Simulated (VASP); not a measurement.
# Y: single point with PBE

Y:

```
Y
1.0
     3.59823    0.00000    0.00000
    -1.79912    3.11616    0.00000
     0.00000    0.00000   11.35190
Y
4
Direct
  0.00000 0.00000 0.00000
  0.33333 0.66667 0.25000
  0.00000 0.00000 0.50000
  0.66667 0.33333 0.75000
```

This cell differs from its parent crystal: strain along c alone, the other axes held: -2.0 %.

```
Program                : VASP 6.6.1
Task                   : single point
Functional             : PBE
Potentials or basis    : VASP PAW PBE potentials, release 64 (Y_sv)
Cutoff                 : 500 eV
k mesh                 : 18 × 18 × 6
Occupations            : gaussian, width 0.1 eV
Spin                   : no spin polarisation
Dipole correction      : no
Further INCAR settings : ALGO = Normal; EDIFF = 1e-06; NBANDS = 30
```

| Property | Result |
| --- | --- |
| Pressure | 0.7 GPa |
| Band gap on the k mesh | zero (bands 22 and 23 overlap by 1.36 eV) |

Stress tensor (GPa, compression positive):
```
0.27 0.00 0.00
0.00 0.27 0.00
0.00 0.00 1.52
```

Levels at points of the mesh, in eV from the Fermi level:
```
           k point  band 19  band 20  band 21  band 22  band 23  band 24  band 25  band 26
(0.00, 0.00, 0.00)    -3.30    -1.93     0.86     0.92     0.93     1.58     1.58     1.63
(0.50, 0.00, 0.00)    -1.36    -1.21    -0.56    -0.42    -0.28     0.41     0.83     1.43
(0.00, 0.00, 0.50)    -2.26    -2.26     0.67     0.67     1.63     1.63     1.72     1.72
(0.50, 0.00, 0.50)    -1.51    -1.51    -0.65    -0.65     0.27     0.27     1.38     1.38
```

It took 15 min on 1 thread of Oxide Virtual Turin-like Processor (shared host), peak memory 0.51 GiB.

Caveat: the cell differs from its parent crystal (strain along c alone, the other axes held: -2.0 %).
